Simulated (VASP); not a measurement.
# Ti (a cell with a defect) in VASP: relaxation of the atoms with PBEsol

Aim: the relaxation of the atoms of Ti (a cell with a defect) with PBEsol.

All numbers are computed with VASP 6.6.1; they aren't measurements. Logs are shortened: lines on timing, memory, paths and dates and some standing lists are left out, and cuts for length are marked.

## Step 1: The cell of the first run

The cell holds a defect, 13 atoms: a = 5.900 Å, b = 8.850 Å, c = 4.685 Å, α = 90.00°, β = 90.00°, γ = 120.00°.

## Step 2: Relaxation of the atoms, PBEsol

INCAR

```
SYSTEM = Ti
PREC = Accurate
ENCUT = 520
EDIFF = 1E-6
ISMEAR = -1
SIGMA = 0.15
LREAL = .False.
LASPH = .True.
NELM = 80
ALGO = Normal
ISIF = 2
LWAVE = .False.
LCHARG = .False.
GGA = PS
IBRION = 2
NSW = 45
EDIFFG = -0.08
KPAR = 2
```

KPOINTS

```
regular mesh
0
Gamma
  2 2 2
  0 0 0
```

POSCAR

```
Ti
1.0
    5.9000000000      0.0000000000      0.0000000000
   -4.4250000000      7.6643250000      0.0000000000
    0.0000000000      0.0000000000      4.6846000000
Ti
13
Direct
    0.0000000000      0.0000000000      0.0000000000
    0.1666667000      0.2222222000      0.5000000000
    0.0000000000      0.3333333000      0.0000000000
    0.1666667000      0.5555556000      0.5000000000
    0.0000000000      0.6666667000      0.0000000000
    0.1666667000      0.8888889000      0.5000000000
    0.5000000000      0.0000000000      0.0000000000
    0.6666667000      0.2222222000      0.5000000000
    0.5000000000      0.3333333000      0.0000000000
    0.6666667000      0.5555556000      0.5000000000
    0.5000000000      0.6666667000      0.0000000000
    0.6666667000      0.8888889000      0.5000000000
    0.8320748000      0.4517110000      0.7571487000
```

Potentials or basis: VASP PAW PBE potentials, release 64 (Ti_sv).

Started as:

```
> cat potpaw_PBE.64/Ti_sv/POTCAR > POTCAR
> mpirun -np 2 vasp_std > vasp.out
```

OUTCAR:

```text
SYSTEM = Ti
   PREC = Accurate
   ENCUT = 520
   EDIFF = 1E-6
   ISMEAR = -1
   LREAL = .False.
   LASPH = .True.
   NELM = 80
   ISIF = 2
   GGA = PS
   IBRION = 2
   NSW = 45
   EDIFFG = -0.08

 ion  position               nearest neighbor table
   1  0.000  0.000  0.000-  12 2.90  12 2.90   2 2.90   2 2.90   6 2.90   6 2.90
   2  0.167  0.222  0.500-   9 2.90   9 2.90   1 2.90   1 2.90   3 2.90   3 2.90
   3  0.000  0.333  0.000-  13 2.10   8 2.90   8 2.90   2 2.90   2 2.90   4 2.90   4 2.90
   4  0.167  0.556  0.500-  13 2.09  11 2.90  11 2.90   5 2.90   5 2.90   3 2.90   3 2.90
   5  0.000  0.667  0.000-  13 2.00  10 2.90  10 2.90   6 2.90   6 2.90   4 2.90   4 2.90
   6  0.167  0.889  0.500-   7 2.90   7 2.90   5 2.90   5 2.90   1 2.90   1 2.90
   7  0.500  0.000  0.000-   6 2.90   6 2.90   8 2.90   8 2.90  12 2.90  12 2.90
   8  0.667  0.222  0.500-  13 2.13   3 2.90   3 2.90   7 2.90   7 2.90   9 2.90   9 2.90
   9  0.500  0.333  0.000-  13 2.04   2 2.90   2 2.90   8 2.90   8 2.90  10 2.90  10 2.90
  10  0.667  0.556  0.500-  13 2.04   5 2.90   5 2.90  11 2.90  11 2.90   9 2.90   9 2.90
  11  0.500  0.667  0.000-   4 2.90   4 2.90  12 2.90  12 2.90  10 2.90  10 2.90
  12  0.667  0.889  0.500-   1 2.90   1 2.90  11 2.90  11 2.90   7 2.90   7 2.90
  13  0.832  0.452  0.757-   5 2.00  10 2.04   9 2.04   4 2.09   3 2.10   8 2.13

  LATTYP: Found a simple monoclinic cell.
 ALAT       =     5.9000000000
 B/A-ratio  =     0.7940000000
 C/A-ratio  =     1.3228756849
 COS(beta)  =    -0.1889822323

  Lattice vectors:

 A1 = (   5.9000000000,   0.0000000000,   0.0000000000)
 A2 = (   0.0000000000,   0.0000000000,   4.6846000000)
 A3 = (  -1.4750000000,  -7.6643250000,   0.0000000000)

Analysis of symmetry for initial positions (statically):
=====================================================================
 Subroutine PRICEL returns:
 Original cell was already a primitive cell.

 Routine SETGRP: Setting up the symmetry group for a
 simple monoclinic supercell.

 Subroutine GETGRP returns: Found  1 space group operations
 (whereof  1 operations were pure point group operations)
 out of a pool of  4 trial point group operations.

The static configuration has the point symmetry C_1 .

Analysis of symmetry for dynamics (positions and initial velocities):
=====================================================================
 Subroutine PRICEL returns:
 Original cell was already a primitive cell.

 Routine SETGRP: Setting up the symmetry group for a
 simple monoclinic supercell.

 Subroutine GETGRP returns: Found  1 space group operations
 (whereof  1 operations were pure point group operations)
 out of a pool of  4 trial point group operations.

The dynamic configuration has the point symmetry C_1 .

 Subroutine INISYM returns: Found  1 space group operations
 (whereof  1 operations are pure point group operations),
 and found     1 'primitive' translations

----------------------------------------------------------------------------------------

                                     Primitive cell

  volume of cell :     211.8354

  direct lattice vectors                    reciprocal lattice vectors
     5.900000000  0.000000000  0.000000000     0.169491525  0.097855976  0.000000000
    -4.425000000  7.664325000  0.000000000     0.000000000  0.130474634  0.000000000
     0.000000000  0.000000000  4.684600000     0.000000000  0.000000000  0.213465397

  length of vectors
     5.900000000  8.850000153  4.684600000     0.195711955  0.130474634  0.213465397

  position of ions in fractional coordinates (direct lattice)
     0.000000000  0.000000000  0.000000000
     0.166666700  0.222222200  0.500000000
     0.000000000  0.333333300  0.000000000
     0.166666700  0.555555600  0.500000000
     0.000000000  0.666666700  0.000000000
     0.166666700  0.888888900  0.500000000
     0.500000000  0.000000000  0.000000000
     0.666666700  0.222222200  0.500000000
     0.500000000  0.333333300  0.000000000
     0.666666700  0.555555600  0.500000000
     0.500000000  0.666666700  0.000000000
     0.666666700  0.888888900  0.500000000
     0.832074800  0.451711000  0.757148700

  ion indices of the primitive-cell ions
   primitive index   ion index
                 1           1
                 2           2
                 3           3
                 4           4
[... 30 lines left out ...]

 Subroutine IBZKPT returns following result:
 ===========================================

 Found      8 irreducible k-points:

 Following reciprocal coordinates:
            Coordinates               Weight
  0.000000  0.000000  0.000000      1.000000
  0.500000  0.000000  0.000000      1.000000
  0.000000  0.500000  0.000000      1.000000
  0.500000  0.500000  0.000000      1.000000
  0.000000  0.000000  0.500000      1.000000
  0.500000  0.000000  0.500000      1.000000
  0.000000  0.500000  0.500000      1.000000
  0.500000  0.500000  0.500000      1.000000
   k-points           NKPTS =      8   k-points in BZ     NKDIM =      8   number of bands    NBANDS=     93
   number of dos      NEDOS =    301   number of ions     NIONS =     13
   total plane-waves  NPLWV = 120960
   dimension x,y,z NGX =    48 NGY =   70 NGZ =   36
   dimension x,y,z NGXF=    96 NGYF=  140 NGZF=   72
   ions per type =              13
   NGX,Y,Z   is equivalent  to a cutoff of  13.53, 13.15, 12.78 a.u.
   NGXF,Y,Z  is equivalent  to a cutoff of  27.05, 26.30, 25.55 a.u.
 SYSTEM =  Ti
   PREC   = accura    normal or accurate (medium, high low for compatibility)
   ISTART =      0    job   : 0-new  1-cont  2-samecut
   ICHARG =      2    charge: 1-file 2-atom 10-const
   ISPIN  =      1    spin polarized calculation?
   LNONCOLLINEAR =      F non collinear calculations
   LSORBIT =      F    spin-orbit coupling
   LASPH  =      T    aspherical Exc in radial PAW
   ENCUT  =  520.0 eV  38.22 Ry    6.18 a.u.  10.97 16.46  8.71*2*pi/ulx,y,z
   NELM   =     80;   NELMIN=  2; NELMDL= -5     # of ELM steps
   EDIFF  = 0.1E-05   stopping-criterion for ELM
   LREAL  =      F    real-space projection
   EDIFFG = -.8E-01   stopping-criterion for IOM
   NSW    =     45    number of steps for IOM
   IBRION =      2    ionic relax: 0-MD 1-quasi-New 2-CG
   NFREE  =      1    steps in history (QN), initial steepest desc. (CG)
   ISIF   =      2    stress and relaxation
   ISYM   =      2    0-nonsym 1-usesym 2-fastsym
   POTIM  = 0.5000    time-step for ionic-motion
   TEBEG  =    0.0;   TEEND  =   0.0 temperature during run
   PSTRESS=    0.0 pullay stress
   NELECT =     156.0000    total number of electrons
   NUPDOWN=      -1.0000    fix difference up-down
   EMIN   =  10.00;   EMAX   =-10.00  energy-range for DOS
   EFERMI =   0.00;   METHOD = LEGACY
   ISMEAR =    -1;   SIGMA  =   0.15  broadening in eV -4-tet -1-fermi 0-gaus
   EFERMI_NEDOS =   21; number of points for ismear=-14 and -15
   IALGO  =     38    algorithm
   IMIX   =      4    mixing-type and parameters
     AMIX     =   0.40;   BMIX     =  1.00
     AMIX_MAG =   1.60;   BMIX_MAG =  1.00
  volume/ion in A,a.u.               =      16.30       109.96
  Fermi-wavevector in a.u.,A,eV,Ry     =   1.478371  2.793717 29.736648  2.185582
  Thomas-Fermi vector in A             =   2.592661
   LORBIT       =      0    0 simple, 1 ext, 2 COOP (PROOUT), +10 PAW based schemes
   GGA     = PS    functional components
   LHFCALC =     F    Hartree Fock is set to
   AEXX    =    0.0000 exact exchange contribution
   IVDW    =     0    specifies the selected vdW correction
   LEPSILON=     F    determine dielectric tensor
   LRPA    =     F    only Hartree local field effects (RPA)
 conjugate gradient relaxation of ions
 non-spin polarized calculation
  energy-cutoff  :      520.00
  volume of cell :      211.84
 maximum number of plane-waves:      5724
 NGX is ok and might be reduce to    48

--------------------------------------- Ionic step        1  -------------------------------------------

 number of electron     156.0000002 magnetization

 Free energy of the ion-electron system (eV)
  ---------------------------------------------------
  ext. energy  EPLUGINS =         0.00000000
  ---------------------------------------------------
  free energy    TOTEN  =      -102.50529291 eV

  energy without entropy =     -101.25235786  energy(sigma->0) =     -101.87882538

------------------------ aborting loop because EDIFF is reached ----------------------------------------

  FORCE on cell =-STRESS in cart. coord.  units (eV):
  Direction    XX          YY          ZZ          XY          YZ          ZX
  --------------------------------------------------------------------------------------
  -------------------------------------------------------------------------------------
  Total        8.8230730      8.3042939     11.6788059      0.1571616      0.1529473      0.1476337
  in kB       66.7316738     62.8079843     88.3304788      1.1886624      1.1567886      1.1166003
  external PRESSURE =      72.6233790 kB  Pullay stress =       0.0000000 kB
[... 122 lines left out ...]
  FREE ENERGIE OF THE ION-ELECTRON SYSTEM (eV)
  ---------------------------------------------------
  free  energy   TOTEN  =      -105.7976542082 eV

  energy  without entropy=     -104.5861811689  energy(sigma->0) =     -105.19191769

[... ionic steps 4 to 10 ...]

--------------------------------------- Ionic step       11  -------------------------------------------

 number of electron     156.0000001 magnetization

------------------------ aborting loop because EDIFF is reached ----------------------------------------
[... 89 lines left out ...]
--------------------------------------- Ionic step       13  -------------------------------------------

 number of electron     156.0000002 magnetization

 Free energy of the ion-electron system (eV)
  ---------------------------------------------------
  ext. energy  EPLUGINS =         0.00000000
  ---------------------------------------------------
  free energy    TOTEN  =      -106.77570987 eV

  energy without entropy =     -105.63992562  energy(sigma->0) =     -106.20781775

 E-fermi :   8.7151     XC(G=0): -11.9077

 val. band max:        8.7055921673   @ k =   0.5000   0.0000   0.0000
 cond. band min:       8.7240817388   @ k =   0.5000   0.5000   0.5000
 fundamental gap:      0.0184895714
 Fermi energy:         8.7150982071

 k-point     1 :       0.0000    0.0000    0.0000
  band No.  band energies     occupation
      1     -47.7336      2.00000
      2     -47.7072      2.00000
      3     -47.6415      2.00000
      4     -47.5609      2.00000
      5     -47.5423      2.00000
      6     -47.5173      2.00000
[... 733 lines left out ...]
     89       9.6648      0.00355
     90       9.6717      0.00339
 [bands above 90 left out]

------------------------ aborting loop because EDIFF is reached ----------------------------------------

  FORCE on cell =-STRESS in cart. coord.  units (eV):
  Direction    XX          YY          ZZ          XY          YZ          ZX
  --------------------------------------------------------------------------------------
  -------------------------------------------------------------------------------------
  Total        2.2426877      3.3769718      8.8585772      0.0734073     -0.7162238     -0.0740147
  in kB       16.9621520     25.5410991     67.0002031      0.5552026     -5.4170260     -0.5597962
  external PRESSURE =      36.5011514 kB  Pullay stress =       0.0000000 kB
[... 28 lines left out ...]
  FREE ENERGIE OF THE ION-ELECTRON SYSTEM (eV)
  ---------------------------------------------------
  free  energy   TOTEN  =      -106.7757098736 eV

  energy  without entropy=     -105.6399256240  energy(sigma->0) =     -106.20781775

 reached required accuracy - stopping structural energy minimisation
```

Run time: 25 min. Hardware: 2 MPI ranks of AMD EPYC 9R14 (Zen 4), shared host; peak memory 0.37 GiB.

What came out:

```yaml
Free_energy: -106.7757 eV
Energy_gained_by_relaxing: 328.5 meV/atom
Ionic_steps: 13
Pressure_after_relaxing: 3.7 GPa
Largest_force_after_relaxing: 0.061 eV/Å
Band_gap_on_the_k_mesh: zero (bands 78 and 79 overlap by 0.34 eV)
```

Forces in eV/Å, atoms in the order of the input:
```
Ti   0.006  0.001  0.010
Ti  -0.040 -0.025  0.016
Ti  -0.038 -0.020 -0.015
Ti  -0.025  0.028 -0.030
Ti  -0.015  0.042 -0.026
Ti  -0.025  0.003 -0.007
Ti   0.033  0.003  0.027
Ti   0.014 -0.059  0.001
Ti   0.046 -0.009  0.016
Ti   0.009  0.031  0.000
Ti   0.037  0.023  0.007
Ti  -0.003 -0.005 -0.017
Ti   0.001 -0.013  0.018
```

Stress tensor (GPa, compression positive):
```
 1.70  0.06 -0.06
 0.06  2.55 -0.54
-0.06 -0.54  6.70
```

The path:
| step | energy change (eV) | largest force (eV/Å) | pressure (GPa) |
| --- | --- | --- | --- |
| 1 | 0.0000 | 4.6721 | 7.26 |
| 2 | -3.1137 | 1.2428 | 4.30 |
| 3 | -3.2924 | 2.2597 | 5.17 |
| 4 | -3.4111 | 1.7231 | 4.61 |
| 5 | -3.7301 | 0.9942 | 4.22 |
| 6 | -3.9002 | 0.6697 | 4.19 |
| 7 | -4.0716 | 0.5265 | 4.01 |
| 8 | -4.1885 | 0.3892 | 3.88 |
| 9 | -4.2396 | 0.2047 | 3.68 |
| 10 | -4.2404 | 0.2327 | 3.67 |
| 11 | -4.2623 | 0.1472 | 3.63 |
| 12 | -4.2648 | 0.1193 | 3.63 |
| 13 | -4.2704 | 0.0610 | 3.65 |

Final structure:
```
CELL_PARAMETERS angstrom
5.90000 0.00000 0.00000
-4.42500 7.66432 0.00000
0.00000 0.00000 4.68460
ATOMIC_POSITIONS crystal
Ti 0.00564 0.99970 0.03629
Ti 0.17308 0.23019 0.57610
Ti 0.01468 0.30980 0.07223
Ti 0.21404 0.57870 0.43027
Ti 0.03260 0.70813 0.03689
Ti 0.15494 0.88465 0.53463
Ti 0.51148 0.00555 0.96624
Ti 0.63471 0.18250 0.46485
Ti 0.45186 0.31062 0.07088
Ti 0.65206 0.57998 0.42855
Ti 0.49349 0.65967 0.92457
Ti 0.66002 0.89015 0.46485
Ti 0.83347 0.44542 0.75080
```

Levels at points of the mesh, in eV from the Fermi level:
```tsv
k point	band 74	band 75	band 76	band 77	band 78	band 79	band 80	band 81	band 82	band 83
(0.00, 0.00, 0.00)	-0.42	-0.35	-0.28	-0.23	0.22	0.37	0.45	0.50	0.66	0.69
(0.50, 0.00, 0.00)	-0.57	-0.56	-0.44	-0.33	-0.01	0.21	0.22	0.29	0.65	0.69
(0.00, 0.50, 0.00)	-0.50	-0.43	-0.31	-0.26	0.14	0.19	0.29	0.49	0.67	0.80
(0.50, 0.50, 0.00)	-0.73	-0.66	-0.50	-0.35	-0.15	0.10	0.21	0.37	0.52	0.61
(0.00, 0.00, 0.50)	-0.31	-0.26	-0.24	-0.17	0.05	0.08	0.33	0.38	0.42	0.60
(0.50, 0.00, 0.50)	-0.64	-0.53	-0.50	-0.33	-0.14	-0.03	0.06	0.20	0.30	0.32
(0.00, 0.50, 0.50)	-0.51	-0.26	-0.22	-0.07	-0.04	0.11	0.27	0.47	0.48	0.57
(0.50, 0.50, 0.50)	-0.54	-0.47	-0.41	-0.33	-0.28	-0.12	-0.04	0.01	0.14	0.24
```

Caveat: the k points lie up to 0.67 Å⁻¹ apart; the PAW data sets were made with another functional, which shifts forces and pressure a little; the relaxation stopped at a loose force limit of 0.08 eV/Å, so its end isn't a converged minimum.
